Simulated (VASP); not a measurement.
# BP in VASP: notebook

The runs below take BP through single point, with PBE.

All numbers are computed with VASP 6.6.1; they aren't measurements. Logs are shortened: lines on timing, memory, paths and dates and some standing lists are left out, and cuts for length are marked.

### 1 The cell of the first run

The cell holds a slab with vacuum, 2 atoms: a = 3.221 Å, b = 3.221 Å, c = 28.000 Å, α = 90.00°, β = 90.00°, γ = 120.00°.

### 2 Single point, PBE

INCAR

```
SYSTEM = BP
ALGO     = Normal         ! electronic algorithm
DIPOL    = 0.5 0.5 0.500
EDIFF    = 1E-6           ! SCF threshold, eV
ENCUT    = 420            ! plane-wave cutoff, eV
GGA      = PE             ! functional
GGA_COMPAT= .False.      
IDIPOL   = 3            
ISIF     = 2              ! what is computed and relaxed
ISMEAR   = 0              ! smearing method
LASPH    = .True.         ! aspherical terms in the spheres
LCHARG   = .True.         ! write CHGCAR
LDIPOL   = .True.       
LELF     = .True.         ! ELF
LREAL    = .False.        ! projectors in reciprocal space
LVACPOTAV= .True.       
LVHAR    = .True.       
LWAVE    = .False.        ! write WAVECAR
NBANDS   = 11             ! bands
NELM     = 120            ! most SCF steps
NELMDL   = -8           
PREC     = Accurate       ! precision mode
SIGMA    = 0.02           ! smearing width, eV
```

KPOINTS

```
k-points
0
Gamma
  12 12 1
  0 0 0
```

POSCAR

```
BP
1.0
    3.2210000000      0.0000000000      0.0000000000
   -1.6105000000      2.7894678256      0.0000000000
    0.0000000000      0.0000000000     28.0000000000
B P
1 1
Direct
    0.3333333333      0.6666666667      0.5076607143
    0.6666666667      0.3333333333      0.4923392857
```

Potentials or basis: VASP PAW PBE potentials, release 64 (B, P).

Launch:

```
> cat potpaw_PBE.64/B/POTCAR potpaw_PBE.64/P/POTCAR > POTCAR
> mpirun -np 1 vasp_std > vasp.out
```

OUTCAR:

```text
SYSTEM = BP
   EDIFF = 1E-6
   ENCUT = 420
   GGA = PE
   ISIF = 2
   ISMEAR = 0
   LASPH = .True.
   LREAL = .False.
   NELM = 120
   NELMDL = -8
   PREC = Accurate

 ion  position               nearest neighbor table
   1  0.333  0.667  0.508-   2 1.91   2 1.91   2 1.91
   2  0.667  0.333  0.492-   1 1.91   1 1.91   1 1.91

  LATTYP: Found a hexagonal cell.
 ALAT       =     3.2210000000
 C/A-ratio  =     8.6929524992

  Lattice vectors:

 A1 = (   3.2210000000,   0.0000000000,   0.0000000000)
 A2 = (  -1.6105000000,   2.7894678256,   0.0000000000)
 A3 = (   0.0000000000,   0.0000000000,  28.0000000000)

Analysis of symmetry for initial positions (statically):
=====================================================================
 Subroutine PRICEL returns:
 Original cell was already a primitive cell.

 Routine SETGRP: Setting up the symmetry group for a
 hexagonal supercell.

 Subroutine GETGRP returns: Found  6 space group operations
 (whereof  6 operations were pure point group operations)
 out of a pool of 24 trial point group operations.

The static configuration has the point symmetry C_3v.

Analysis of symmetry for dynamics (positions and initial velocities):
=====================================================================
 Subroutine PRICEL returns:
 Original cell was already a primitive cell.

 Routine SETGRP: Setting up the symmetry group for a
 hexagonal supercell.

 Subroutine GETGRP returns: Found  6 space group operations
 (whereof  6 operations were pure point group operations)
 out of a pool of 24 trial point group operations.

The dynamic configuration has the point symmetry C_3v.

 Subroutine INISYM returns: Found  6 space group operations
 (whereof  6 operations are pure point group operations),
 and found     1 'primitive' translations

----------------------------------------------------------------------------------------

                                     Primitive cell

  volume of cell :     251.5765

  direct lattice vectors                    reciprocal lattice vectors
     3.221000000  0.000000000  0.000000000     0.310462589  0.179245659  0.000000000
    -1.610500000  2.789467826  0.000000000     0.000000000  0.358491319  0.000000000
     0.000000000  0.000000000 28.000000000     0.000000000  0.000000000  0.035714286

  length of vectors
     3.221000000  3.221000000 28.000000000     0.358491319  0.358491319  0.035714286

  position of ions in fractional coordinates (direct lattice)
     0.333333333  0.666666667  0.507660714
     0.666666667  0.333333333  0.492339286

  ion indices of the primitive-cell ions
   primitive index   ion index
                 1           1
                 2           2

----------------------------------------------------------------------------------------

 KPOINTS: k-points

Automatic generation of k-mesh.
 Grid dimensions read from file:
 generate k-points for:   12   12    1

 Generating k-lattice:

  Cartesian coordinates                     Fractional coordinates (reciprocal lattice)
     0.025871882  0.014937138  0.000000000     0.083333333  0.000000000  0.000000000
     0.000000000  0.029874277  0.000000000     0.000000000  0.083333333  0.000000000
     0.000000000  0.000000000  0.035714286     0.000000000  0.000000000  1.000000000

  Length of vectors
     0.029874277  0.029874277  0.035714286

  Shift w.r.t. Gamma in fractional coordinates (k-lattice)
     0.000000000  0.000000000  0.000000000

 Subroutine IBZKPT returns following result:
 ===========================================

 Found     19 irreducible k-points:

 Following reciprocal coordinates:
            Coordinates               Weight
  0.000000  0.000000  0.000000      1.000000
  0.083333 -0.000000  0.000000      6.000000
  0.166667  0.000000  0.000000      6.000000
  0.250000 -0.000000  0.000000      6.000000
  0.333333  0.000000  0.000000      6.000000
  0.416667 -0.000000  0.000000      6.000000
[... 11 lines left out ...]
  0.333333  0.250000  0.000000     12.000000
  0.333333  0.333333  0.000000      2.000000
   k-points           NKPTS =     19   k-points in BZ     NKDIM =     19   number of bands    NBANDS=     11
   number of dos      NEDOS =    301   number of ions     NIONS =      2
   total plane-waves  NPLWV = 110592
   dimension x,y,z NGX =    24 NGY =   24 NGZ =  192
   dimension x,y,z NGXF=    48 NGYF=   48 NGZF=  384
   ions per type =               1   1
   NGX,Y,Z   is equivalent  to a cutoff of  12.39, 12.39, 11.40 a.u.
   NGXF,Y,Z  is equivalent  to a cutoff of  24.77, 24.77, 22.80 a.u.
 SYSTEM =  BP
   PREC   = accura    normal or accurate (medium, high low for compatibility)
   ISTART =      0    job   : 0-new  1-cont  2-samecut
   ICHARG =      2    charge: 1-file 2-atom 10-const
   ISPIN  =      1    spin polarized calculation?
   LNONCOLLINEAR =      F non collinear calculations
   LSORBIT =      F    spin-orbit coupling
   LASPH  =      T    aspherical Exc in radial PAW
   ENCUT  =  420.0 eV  30.87 Ry    5.56 a.u.   5.38  5.38 46.79*2*pi/ulx,y,z
   NELM   =    120;   NELMIN=  2; NELMDL= -8     # of ELM steps
   EDIFF  = 0.1E-05   stopping-criterion for ELM
   LREAL  =      F    real-space projection
   EDIFFG = 0.1E-04   stopping-criterion for IOM
   NSW    =      0    number of steps for IOM
   IBRION =     -1    ionic relax: 0-MD 1-quasi-New 2-CG
   NFREE  =      0    steps in history (QN), initial steepest desc. (CG)
   ISIF   =      2    stress and relaxation
   ISYM   =      2    0-nonsym 1-usesym 2-fastsym
   POTIM  = 0.5000    time-step for ionic-motion
   TEBEG  =    0.0;   TEEND  =   0.0 temperature during run
   PSTRESS=    0.0 pullay stress
   NELECT =       8.0000    total number of electrons
   NUPDOWN=      -1.0000    fix difference up-down
   EMIN   =  10.00;   EMAX   =-10.00  energy-range for DOS
   EFERMI =   0.00;   METHOD = LEGACY
   ISMEAR =     0;   SIGMA  =   0.02  broadening in eV -4-tet -1-fermi 0-gaus
   EFERMI_NEDOS =   21; number of points for ismear=-14 and -15
   IALGO  =     38    algorithm
   IMIX   =      4    mixing-type and parameters
     AMIX     =   0.40;   BMIX     =  1.00
     AMIX_MAG =   1.60;   BMIX_MAG =  1.00
  volume/ion in A,a.u.               =     125.79       848.86
  Fermi-wavevector in a.u.,A,eV,Ry     =   0.518658  0.980122  3.660057  0.269007
  Thomas-Fermi vector in A             =   1.535658
   LORBIT       =      0    0 simple, 1 ext, 2 COOP (PROOUT), +10 PAW based schemes
   GGA     = PE    functional components
   LHFCALC =     F    Hartree Fock is set to
   AEXX    =    0.0000 exact exchange contribution
   IVDW    =     0    specifies the selected vdW correction
   LEPSILON=     F    determine dielectric tensor
   LRPA    =     F    only Hartree local field effects (RPA)
 non-spin polarized calculation
 Gauss-broadening in eV      SIGMA  =   0.02
  energy-cutoff  :      420.00
  volume of cell :      251.58
 maximum number of plane-waves:      5001
 NGX is ok and might be reduce to    24
   NGX = 11   NGY = 11   NGZ = 93

 dipolmoment           0.000000      0.000000      0.001109 electrons x Angstroem

 number of electron       7.9999999 magnetization

 dipolmoment           0.000000      0.000000     -0.002181 electrons x Angstroem

 Free energy of the ion-electron system (eV)
  ---------------------------------------------------
  ext. energy  EPLUGINS =         0.00000000
  ---------------------------------------------------
  free energy    TOTEN  =       -11.88416551 eV

  energy without entropy =      -11.88416551  energy(sigma->0) =      -11.88416551

 E-fermi :  -4.1354     XC(G=0):  -1.5729

 val. band max:       -4.2225069440   @ k =   0.3333   0.3333   0.0000
 cond. band min:      -3.0242687898   @ k =   0.3333   0.3333   0.0000
 fundamental gap:      1.1982381542
 Fermi energy:        -4.1354305494

 k-point     1 :       0.0000    0.0000    0.0000
  band No.  band energies     occupation
      1     -17.2720      2.00000
      2      -8.0031      2.00000
      3      -4.9367      2.00000
      4      -4.9367      2.00000
      5      -0.9597      0.00000
      6       0.8797      0.00000
      7       0.9630      0.00000
      8       0.9630      0.00000
      9       1.1203      0.00000
     10       1.4014      0.00000
     11       1.5734      0.00000

 k-point     2 :       0.0833   -0.0000    0.0000
  band No.  band energies     occupation
      1     -17.1654      2.00000
      2      -7.8931      2.00000
      3      -5.5260      2.00000
      4      -5.1483      2.00000
      5      -0.8717      0.00000
      6       0.7381      0.00000
      7       1.0179      0.00000
      8       1.2629      0.00000
      9       1.3741      0.00000
     10       1.6460      0.00000
     11       1.7102      0.00000

 k-point     3 :       0.1667    0.0000    0.0000
  band No.  band energies     occupation
      1     -16.8481      2.00000
      2      -7.5692      2.00000
      3      -6.8650      2.00000
      4      -5.6326      2.00000
      5      -0.6850      0.00000
      6       0.3458      0.00000
      7       1.4118      0.00000
      8       1.6500      0.00000
      9       1.9855      0.00000
     10       2.0959      0.00000
     11       2.4328      0.00000
[... 197 lines left out ...]
 k-point    18 :       0.3333    0.2500    0.0000
  band No.  band energies     occupation
      1     -14.0442      2.00000
      2     -11.4256      2.00000
      3      -9.2318      2.00000
      4      -4.5895      2.00000
      5      -2.7276      0.00000
      6       1.9695      0.00000
      7       3.3219      0.00000
      8       4.3111      0.00000
      9       5.3154      0.00000
     10       5.8223      0.00000
     11       6.1098      0.00000

 k-point    19 :       0.3333    0.3333    0.0000
  band No.  band energies     occupation
      1     -13.7781      2.00000
      2     -11.5259      2.00000
      3      -9.6503      2.00000
      4      -4.2225      2.00000
      5      -3.0243      0.00000
      6       1.7293      0.00000
      7       4.2371      0.00000
      8       5.1338      0.00000
      9       5.6919      0.00000
     10       6.0176      0.00000
     11       6.3585      0.00000

------------------------ aborting loop because EDIFF is reached ----------------------------------------

  FORCE on cell =-STRESS in cart. coord.  units (eV):
  Direction    XX          YY          ZZ          XY          YZ          ZX
  --------------------------------------------------------------------------------------
  -------------------------------------------------------------------------------------
  Total       -0.8871134     -0.8871134     -0.6611841      0.0000000      0.0000000      0.0000000
  in kB       -5.6496246     -5.6496246     -4.2107832      0.0000000      0.0000000      0.0000000
  external PRESSURE =      -5.1700108 kB  Pullay stress =       0.0000000 kB

 VOLUME and BASIS-vectors are now :
 -----------------------------------------------------------------------------
  energy-cutoff  :      420.00
  volume of cell :      251.58
      direct lattice vectors                 reciprocal lattice vectors
     3.221000000  0.000000000  0.000000000     0.310462589  0.179245659  0.000000000
    -1.610500000  2.789467826  0.000000000     0.000000000  0.358491319  0.000000000
     0.000000000  0.000000000 28.000000000     0.000000000  0.000000000  0.035714286

 POSITION                                       TOTAL-FORCE (eV/Angst)
 -----------------------------------------------------------------------------------
     -0.00000      1.85965     14.21450         0.000000     -0.000000     -1.532133
      1.61050      0.92982     13.78550        -0.000000      0.000000      1.532133
 -----------------------------------------------------------------------------------
    total drift:                               -0.000000      0.000000      0.000103

  FREE ENERGIE OF THE ION-ELECTRON SYSTEM (eV)
  ---------------------------------------------------
  free  energy   TOTEN  =       -11.8841655117 eV

  energy  without entropy=      -11.8841655117  energy(sigma->0) =      -11.88416551

 vacuum level on the upper side and lower side of the slab         1.113         1.158
```

Wall time 1.9 min (1 thread of Intel Xeon 8481C, shared host); peak memory 0.32 GiB.

Results:

```
Free energy            : -11.8842 eV
Largest force          : 1.532 eV/Å
Band gap on the k mesh : 1.20 eV
```

Forces in eV/Å, atoms in the order of the input:
```
B    0.000  0.000 -1.532
P    0.000  0.000  1.532
```

(Continued in part 2 of 2.)

The gap in the log of VASP goes by the Fermi energy; the results here count the filled bands.